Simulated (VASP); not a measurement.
# Si18N24O (a cell with a defect) in VASP: settings compared

The runs below take Si18N24O (a cell with a defect) through single point, with r2SCAN, HSE06.

Everything below comes from runs of VASP 6.6.1. Logs are shortened: lines on timing, memory, paths and dates and some standing lists are left out, and cuts for length are marked.

### Step 1. The cell of the first run

The cell holds a defect, 43 atoms: a = 7.663 Å, b = 7.663 Å, c = 8.778 Å, α = 90.00°, β = 90.00°, γ = 120.00°.

### Step 2. Single point, r2SCAN

The input, POSCAR:

```
Si18N24O
1.0
    7.6633883300      0.0000000000      0.0000000000
   -3.8316941700      6.6366889800      0.0000000000
    0.0000000000      0.0000000000      8.7784169900
Si N O
18 24 1
Direct
    0.2298696300      0.8337567600      0.2524843800
    0.4057083500      0.2332903800      0.0838867800
    0.8243514200      0.5981346200      0.0889845900
    0.1722063700      0.4063948100      0.2502921600
    0.5792543500      0.7615133900      0.2464827700
    0.7648147900      0.1725238800      0.0850129200
    0.2456951400      0.8264602500      0.5850192900
    0.4179846300      0.2491452500      0.4180069300
    0.8357926800      0.6420837400      0.4285790300
    0.1842332500      0.4214782700      0.5836501200
    0.6431300800      0.7907443500      0.5665478000
    0.7697812500      0.1869159600      0.4189711500
    0.2346359800      0.8271277400      0.9179140200
    0.4062124000      0.2333216400      0.7502388100
    0.8352124800      0.5949351500      0.7521652000
    0.1737586200      0.4067518400      0.9165617000
    0.5956249500      0.7682232400      0.9097165400
    0.7681945400      0.1780809300      0.7494562200
    0.3212184800      0.6680671700      0.2398603100
    0.6666368500      0.3354752200      0.0863112600
    0.9684839300      0.6863371800      0.2528183100
    0.3041831800      0.9737984000      0.0826654300
    0.6652048000      0.7005261200      0.0792263500
    0.3182784800      0.2900112000      0.2468593800
    0.0276323000      0.3295220800      0.0827573600
    0.6987662000      0.0292885300      0.2523836600
    0.3563811800      0.6781657400      0.5854460600
    0.6773658400      0.3514107500      0.4184873800
    0.9863295500      0.6399301800      0.5932516000
    0.3087983000      0.9783498600      0.4183646500
    0.5979795300      0.6338092700      0.3982147400
    0.3281251400      0.2995745200      0.5866395100
    0.0348326700      0.3355532900      0.4171560100
    0.6879349300      0.0413155800      0.5840777000
    0.3346709100      0.6671273100      0.9145032700
    0.6668326100      0.3360108100      0.7574318900
    0.9722594400      0.6698164600      0.9237339300
    0.3015452700      0.9724431000      0.7532496600
    0.6805476300      0.7035378000      0.7490831000
    0.3293988900      0.3008585300      0.9176934500
    0.0326235100      0.3293186400      0.7510763200
    0.6998918400      0.0307315000      0.9162476000
   -0.1089330400     -0.1217963800      0.5025159800
```

The input, INCAR.step1:

```
PREC = Accurate
ENCUT = 580
ISMEAR = -1
SIGMA = 0.01
LREAL = Auto
LASPH = T
NELM = 120
NELECT = 200.0
NBANDS = 126
GGA = PE
ALGO = Normal
EDIFF = 1E-5
LWAVE = T
LCHARG = F
GGA_COMPAT = F
ISYM = -1
```

The input, INCAR.step2:

```
PREC = Accurate
ENCUT = 580
EDIFF = 1E-6
ISMEAR = -1
SIGMA = 0.01
LREAL = Auto
LASPH = T
NELM = 120
ALGO = Normal
ISIF = 2
LWAVE = F
LCHARG = F
METAGGA = R2SCAN
LMIXTAU = T
NELECT = 200.0
NBANDS = 126
ISTART = 1
GGA_COMPAT = F
ISYM = -1
```

The input, KPOINTS:

```
explicit points
1
Reciprocal
  0.25000000   0.25000000   0.25000000 1
```

Potentials or basis: VASP PAW PBE potentials, release 64 (Si, N, O).

Run with:

```console
$ cat potpaw_PBE.64/Si/POTCAR potpaw_PBE.64/N/POTCAR potpaw_PBE.64/O/POTCAR > POTCAR
$ cp INCAR.step1 INCAR
$ mpirun -np 1 vasp_std > vasp.out
$ cp INCAR.step2 INCAR
$ mpirun -np 1 vasp_std > vasp.out
```

OUTCAR:

```text
PREC = Accurate
   ENCUT = 580
   EDIFF = 1E-6
   ISMEAR = -1
   LREAL = Auto
   LASPH = T
   NELM = 120
   ISIF = 2
   METAGGA = R2SCAN
   NELECT = 200.0
   ISTART = 1
   ISYM = -1

 ion  position               nearest neighbor table
   1  0.230  0.834  0.252-  19 1.73  21 1.74  30 1.74  22 1.76   7 2.92  13 2.94   5 2.99   9 3.04
                             2 3.04   3 3.06   4 3.08   8 3.12
   2  0.406  0.233  0.084-  24 1.73  22 1.74  40 1.74  20 1.75  14 2.93   8 2.94   6 3.01   3 3.02
                             1 3.04  16 3.07  13 3.07   4 3.08
   3  0.824  0.598  0.089-  21 1.73  23 1.75  37 1.75  20 1.76  15 2.96   9 3.00   2 3.02   5 3.06
                             6 3.06   1 3.06  17 3.09  13 3.11
   4  0.172  0.406  0.250-  33 1.73  19 1.74  24 1.75  25 1.76  10 2.93  16 2.93   5 2.94  12 3.06
                             8 3.07   6 3.08   2 3.08   1 3.08
   5  0.579  0.762  0.246-  31 1.70  19 1.74  23 1.77  26 1.78  11 2.84   4 2.94  17 2.96   1 2.99
                             9 3.01   3 3.06   6 3.08
   6  0.765  0.173  0.085-  26 1.75  20 1.75  25 1.76  42 1.76  12 2.93  18 2.95   2 3.01   3 3.06
                             4 3.08   5 3.08  16 3.10  17 3.10
   7  0.246  0.826  0.585-  27 1.72  38 1.77  29 1.78  30 1.78  10 2.90   1 2.92  13 2.92   9 3.05
                            14 3.08  15 3.10
   8  0.418  0.249  0.418-  28 1.73  32 1.76  24 1.78  30 1.81  14 2.92   2 2.94  12 2.96  10 3.07
                             4 3.07   9 3.11   1 3.12
   9  0.836  0.642  0.429-  43 1.76  21 1.78  31 1.81  29 1.85  28 1.93  11 2.57  15 2.86   3 3.00
                             5 3.01   1 3.04   7 3.05   8 3.11
  10  0.184  0.421  0.584-  27 1.74  32 1.77  33 1.77  41 1.79   7 2.90  16 2.92   4 2.93   8 3.07
                            14 3.09  12 3.11  18 3.13
  11  0.643  0.791  0.567-  43 1.76  34 1.78  39 1.81  31 1.83  27 1.92   9 2.57   5 2.84  12 2.98
                            17 3.03  15 3.05  18 3.08
  12  0.770  0.187  0.419-  28 1.73  34 1.74  33 1.76  26 1.80  18 2.90   6 2.93   8 2.96  11 2.98
                             4 3.06  10 3.11
  13  0.235  0.827  0.918-  38 1.74  35 1.74  22 1.74  37 1.75   7 2.92   1 2.94  16 3.02  17 3.02
                            15 3.03   2 3.07  14 3.08   3 3.11
  14  0.406  0.233  0.750-  32 1.73  38 1.74  36 1.74  40 1.75   8 2.92   2 2.93  18 3.01  15 3.06
                            16 3.07  13 3.08   7 3.08  10 3.09
  15  0.835  0.595  0.752-  29 1.73  36 1.74  39 1.76  37 1.76   9 2.86   3 2.96  18 2.97  13 3.03
                            11 3.05  14 3.06  17 3.08   7 3.10
  16  0.174  0.407  0.917-  41 1.73  35 1.74  40 1.75  25 1.75  10 2.92   4 2.93  13 3.02  17 3.03
                            18 3.07  14 3.07   2 3.07   6 3.10
  17  0.596  0.768  0.910-  39 1.73  23 1.74  35 1.75  42 1.76   5 2.96  13 3.02  16 3.03  11 3.03
                            18 3.07  15 3.08   3 3.09   6 3.10
  18  0.768  0.178  0.749-  34 1.71  36 1.74  41 1.76  42 1.76  12 2.90   6 2.95  15 2.97  14 3.01
                            16 3.07  17 3.07  11 3.08  10 3.13
  19  0.321  0.668  0.240-   1 1.73   5 1.74   4 1.74
  20  0.667  0.335  0.086-   2 1.75   6 1.75   3 1.76
  21  0.968  0.686  0.253-   3 1.73   1 1.74   9 1.78
  22  0.304  0.974  0.083-   2 1.74  13 1.74   1 1.76
  23  0.665  0.701  0.079-  17 1.74   3 1.75   5 1.77
  24  0.318  0.290  0.247-   2 1.73   4 1.75   8 1.78
[... 16 lines left out ...]
  41  0.033  0.329  0.751-  16 1.73  18 1.76  10 1.79
  42  0.700  0.031  0.916-  17 1.76   6 1.76  18 1.76
  43  0.891  0.878  0.503-  11 1.76   9 1.76

IMPORTANT INFORMATION: All symmetrisations will be switched off!
NOSYMM: (Re-)initialisation of all symmetry stuff for point group C_1.

----------------------------------------------------------------------------------------

                                     Primitive cell

  volume of cell :     446.4661

  direct lattice vectors                    reciprocal lattice vectors
     7.663388330  0.000000000  0.000000000     0.130490582  0.075338772  0.000000000
    -3.831694170  6.636688980  0.000000000     0.000000000  0.150677545  0.000000000
     0.000000000  0.000000000  8.778416990     0.000000000  0.000000000  0.113915755

  length of vectors
     7.663388330  7.663388339  8.778416990     0.150677545  0.150677545  0.113915755

  position of ions in fractional coordinates (direct lattice)
     0.229869630  0.833756760  0.252484380
     0.405708350  0.233290380  0.083886780
     0.824351420  0.598134620  0.088984590
     0.172206370  0.406394810  0.250292160
     0.579254350  0.761513390  0.246482770
     0.764814790  0.172523880  0.085012920
[... 35 lines left out ...]
     0.699891840  0.030731500  0.916247600
     0.891066960  0.878203620  0.502515980

  ion indices of the primitive-cell ions
   primitive index   ion index
                 1           1
                 2           2
                 3           3
                 4           4
                 5           5
                 6           6
[... 35 lines left out ...]
                42          42
                43          43

----------------------------------------------------------------------------------------

 KPOINTS: explicit points

Read explicit list of k-points.

 Found      1 k-points:

 Following reciprocal coordinates:
            Coordinates               Weight
  0.250000  0.250000  0.250000      1.000000
   k-points           NKPTS =      1   k-points in BZ     NKDIM =      1   number of bands    NBANDS=    126
   number of dos      NEDOS =    301   number of ions     NIONS =     43
   total plane-waves  NPLWV = 252000
   dimension x,y,z NGX =    60 NGY =   60 NGZ =   70
   dimension x,y,z NGXF=   120 NGYF=  120 NGZF=  140
   ions per type =              18  24   1
   NGX,Y,Z   is equivalent  to a cutoff of  13.02, 13.02, 13.26 a.u.
   NGXF,Y,Z  is equivalent  to a cutoff of  26.03, 26.03, 26.51 a.u.
 SYSTEM =  unknown system
   PREC   = accura    normal or accurate (medium, high low for compatibility)
   ISTART =      1    job   : 0-new  1-cont  2-samecut
   ICHARG =      0    charge: 1-file 2-atom 10-const
   ISPIN  =      1    spin polarized calculation?
   LNONCOLLINEAR =      F non collinear calculations
   LSORBIT =      F    spin-orbit coupling
   LASPH  =      T    aspherical Exc in radial PAW
   ENCUT  =  580.0 eV  42.63 Ry    6.53 a.u.  15.05 15.05 17.24*2*pi/ulx,y,z
   NELM   =    120;   NELMIN=  2; NELMDL=  0     # of ELM steps
   EDIFF  = 0.1E-05   stopping-criterion for ELM
   LREAL  =      T    real-space projection
   EDIFFG = 0.1E-04   stopping-criterion for IOM
   NSW    =      0    number of steps for IOM
   IBRION =     -1    ionic relax: 0-MD 1-quasi-New 2-CG
   NFREE  =      0    steps in history (QN), initial steepest desc. (CG)
   ISIF   =      2    stress and relaxation
   ISYM   =     -1    0-nonsym 1-usesym 2-fastsym
   POTIM  = 0.5000    time-step for ionic-motion
   TEBEG  =    0.0;   TEEND  =   0.0 temperature during run
   PSTRESS=    0.0 pullay stress
   NELECT =     200.0000    total number of electrons
   NUPDOWN=      -1.0000    fix difference up-down
   EMIN   =  10.00;   EMAX   =-10.00  energy-range for DOS
   EFERMI =   0.00;   METHOD = LEGACY
   ISMEAR =    -1;   SIGMA  =   0.01  broadening in eV -4-tet -1-fermi 0-gaus
   EFERMI_NEDOS =   21; number of points for ismear=-14 and -15
   IALGO  =     38    algorithm
   IMIX   =      4    mixing-type and parameters
     AMIX     =   0.40;   BMIX     =  1.00
     AMIX_MAG =   1.60;   BMIX_MAG =  1.00
  volume/ion in A,a.u.               =      10.38        70.07
  Fermi-wavevector in a.u.,A,eV,Ry     =   1.252628  2.367123 21.348575  1.569076
  Thomas-Fermi vector in A             =   2.386519
   LORBIT       =      0    0 simple, 1 ext, 2 COOP (PROOUT), +10 PAW based schemes
   METAGGA = R2SCAN    functional components
   LHFCALC =     F    Hartree Fock is set to
   AEXX    =    0.0000 exact exchange contribution
   IVDW    =     0    specifies the selected vdW correction
   LEPSILON=     F    determine dielectric tensor
   LRPA    =     F    only Hartree local field effects (RPA)
 non-spin polarized calculation
  energy-cutoff  :      580.00
  volume of cell :      446.47
 maximum number of plane-waves:     14173
 NGX is ok and might be reduce to    60
   NGX = 31   NGY = 31   NGZ = 35

 number of electron     200.0000003 magnetization

 Free energy of the ion-electron system (eV)
  ---------------------------------------------------
  ext. energy  EPLUGINS =         0.00000000
  ---------------------------------------------------
  free energy    TOTEN  =      -421.26541218 eV

  energy without entropy =     -421.26541218  energy(sigma->0) =     -421.26541218

 E-fermi :   7.3657     XC(G=0): -11.4853

 val. band max:        7.0525716766   @ k =   0.2500   0.2500   0.2500
 cond. band min:      11.6368159945   @ k =   0.2500   0.2500   0.2500
 fundamental gap:      4.5842443179
 Fermi energy:         7.3657165289

 k-point     1 :       0.2500    0.2500    0.2500
  band No.  band energies     occupation
      1     -12.7102      2.00000
      2     -12.0857      2.00000
      3     -11.6967      2.00000
      4     -11.5083      2.00000
      5     -11.2877      2.00000
      6     -11.0223      2.00000
[... 104 lines left out ...]
    111      12.9010      0.00000
    112      12.9400      0.00000
 [bands above 112 left out]

------------------------ aborting loop because EDIFF is reached ----------------------------------------

  FORCE on cell =-STRESS in cart. coord.  units (eV):
  Direction    XX          YY          ZZ          XY          YZ          ZX
  --------------------------------------------------------------------------------------
  -------------------------------------------------------------------------------------
  Total        9.7705957      2.0789833      6.2680726     -2.6376985     -0.6651385      4.5071904
  in kB       35.0625193      7.4605885     22.4934513     -9.4655798     -2.3868996     16.1743926
  external PRESSURE =      21.6721864 kB  Pullay stress =       0.0000000 kB

 VOLUME and BASIS-vectors are now :
 -----------------------------------------------------------------------------
  energy-cutoff  :      580.00
  volume of cell :      446.47
      direct lattice vectors                 reciprocal lattice vectors
     7.663388330  0.000000000  0.000000000     0.130490582  0.075338772  0.000000000
    -3.831694170  6.636688980  0.000000000     0.000000000  0.150677545  0.000000000
     0.000000000  0.000000000  8.778416990     0.000000000  0.000000000  0.113915755

 POSITION                                       TOTAL-FORCE (eV/Angst)
 -----------------------------------------------------------------------------------
     -1.43312      5.53338      2.21641        -0.027652     -0.057574     -0.015512
      2.21520      1.54828      0.73639        -0.011578     -0.064865      0.010858
      4.02546      3.96963      0.78114        -0.039244      0.020145     -0.000474
     -0.23750      2.69712      2.19717         0.006661     -0.031792      0.005612
      1.52116      5.05393      2.16373        -0.032649     -0.081262      0.037520
      5.20001      1.14499      0.74628         0.062511      0.057626     -0.015949
[... 35 lines left out ...]
      5.24579      0.20396      8.04320        -0.013607      0.041798      0.007478
      3.46358      5.82836      4.41129        -0.151068     -0.292236     -0.026625
 -----------------------------------------------------------------------------------
    total drift:                                0.001297     -0.005357     -0.004711

  FREE ENERGIE OF THE ION-ELECTRON SYSTEM (eV)
  ---------------------------------------------------
  free  energy   TOTEN  =      -421.2654121814 eV

  energy  without entropy=     -421.2654121814  energy(sigma->0) =     -421.26541218
```

Wall time 5.2 min (1 thread of AMD EPYC 9R45 (Zen 5), shared host); peak memory 0.6 GiB.

What came out:

```
Free energy   : -421.2654 eV
Largest force : 0.417 eV/Å
```

Forces in eV/Å, atoms in the order of the input:
```
Si  -0.028 -0.058 -0.016
Si  -0.012 -0.065  0.011
Si  -0.039  0.020  0.000
Si   0.007 -0.032  0.006
Si  -0.033 -0.081  0.038
Si   0.063  0.058 -0.016
Si  -0.017 -0.062  0.019
Si  -0.006 -0.087  0.030
Si   0.002  0.060 -0.055
Si   0.106 -0.082 -0.009
Si   0.027  0.074  0.017
Si   0.032  0.066  0.074
Si  -0.045 -0.030  0.007
Si  -0.008 -0.040 -0.013
Si  -0.013 -0.041  0.007
Si   0.052 -0.029 -0.020
Si  -0.006  0.045  0.007
Si   0.011  0.020 -0.046
N    0.029  0.010  0.041
N   -0.015 -0.015  0.000
N   -0.007  0.012 -0.011
N   -0.005 -0.029 -0.003
N   -0.034  0.014 -0.011
N    0.067  0.063 -0.015
N    0.022  0.019 -0.002
N   -0.019  0.037 -0.031
N   -0.192 -0.050 -0.013
N   -0.046 -0.172  0.000
N   -0.162  0.153  0.062
N    0.010 -0.103 -0.025
N    0.114  0.401 -0.012
N    0.090  0.025  0.002
N    0.024  0.046 -0.030
N    0.120  0.094 -0.016
N   -0.011  0.003  0.004
N    0.018 -0.012 -0.021
N   -0.017 -0.005 -0.015
N    0.022 -0.044  0.010
N    0.018  0.024  0.016
N    0.041 -0.011  0.017
N    0.006  0.054  0.032
N   -0.014  0.042  0.007
O   -0.151 -0.292 -0.027
```

Caveat: the cell carries a net charge on a neutralising background, which shifts energy and pressure; the cell is charged against a uniform background, so pressure and absolute levels hang on convention; the PAW data sets were made with another functional, which shifts forces and pressure a little.

(Continued in part 2 of 2.)
